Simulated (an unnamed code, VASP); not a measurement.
**One calculation of LiF, two programs**

```
Li F
1.0
     0.00000    1.95370    1.95370
     1.95370    0.00000    1.95370
     1.95370    1.95370    0.00000
Li F
1 1
Cartesian
  0.0000 0.0000 0.0000
  1.9537 1.9537 1.9537
```

Alike in both runs: functional LDA; k mesh 10 × 10 × 10; occupations gaussian, width 0.02 eV; no spin polarisation.

The unnamed code relaxed the structure, and its values are those at the end. VASP's run is a single point on that final structure, the one shown.

|  | VASP | unnamed code |
| --- | --- | --- |
| version | VASP 6.6.1 | unnamed code |
| potentials or method | VASP PAW LDA potentials, release 64 (Li_sv, F), cutoff 750 eV | scalar-relativistic, plane waves, PAW |
| valence electrons in the cell | 10 | 10 |

The unnamed code gave:

- gap on the k mesh at the Fermi level (eV): 9.71
- least direct gap on the mesh (eV): 9.71
- pressure (GPa): 0.0

Question: Which values does VASP return?

Answer: gap on the k mesh at the Fermi level (eV): 9.69; least direct gap on the mesh (eV): 9.69; pressure (GPa): -0.4.

LDA's correlation is that of Perdew and Zunger in VASP and of Perdew and Wang (1992) in the unnamed code.

Run times:

- unnamed code: 2 s of wall time on 4 threads of an Intel Xeon Platinum 8488C (Sapphire Rapids), started by `dft run input.yaml --threads 4 --pin off --max-ram 12288MiB --backend cpu --events-out ev --progress --plain --runs-dir out`.

Each time is that of a single run on a shared host, so it is rough. The unnamed code's time covers its whole relaxation, of 8 steps. The unnamed code was a development build. These times show the scale of the cost.
